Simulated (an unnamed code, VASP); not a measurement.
Two plane-wave programs on Hg

```xyz
1
Lattice="1.7066 0.9853 2.2038 -1.7066 0.9853 2.2038 0.0000 -1.9706 2.2038" Properties=species:S:1:pos:R:3 pbc="T T T"
Hg    0.0000    0.0000    0.0000
```

Change from the starting cell: volume scaled by 0.96, PAW files.

Alike in both runs: task electric field gradients; functional LDA; k mesh 12 × 12 × 12; occupations fermi-dirac, width 0.03 eV; no spin polarisation.

|  | VASP | unnamed code |
| --- | --- | --- |
| version | VASP 6.6.1 | unnamed code |
| potentials or method | VASP PAW LDA potentials, release 64 (Hg) | PAW with the unnamed code's default frozen-core files, scalar-relativistic |
| plane-wave cutoff (eV) | 520 | 420 |
| valence electrons in the cell | 12 | 20 |

VASP gave:

```
pressure (GPa)                                                : 1.1
traceless stress, the component that is largest in VASP (GPa) : 0.19
size of Vzz on the site where it differs most (V/Å²)          : 163.8
```

Question: What did the unnamed code give for the same quantities?

Answer: Pressure (GPa): 0.4; traceless stress, the component that is largest in VASP (GPa): -0.17; size of Vzz on the site where it differs most (V/Å²): 130.4.

LDA's correlation is that of Perdew and Zunger in VASP and of Perdew and Wang (1992) in the unnamed code. VASP's potentials hold 12 valence electrons a cell and the unnamed code's 20, so a difference there can come from the potentials and not from the codes.

Neither program's run includes spin-orbit coupling.

Cost of the runs:

- unnamed code: 3.2 s of wall time on 1 thread of an Intel Xeon Platinum 8488C (Sapphire Rapids), started by `dft run input.yaml --threads 1 --pin off --max-ram 3072MiB --backend cpu --events-out ev --progress --plain --runs-dir out`.

Each time is that of a single run on a host shared with other jobs, which can slow it. A time includes anything else that the run computed. The unnamed code was a development build.
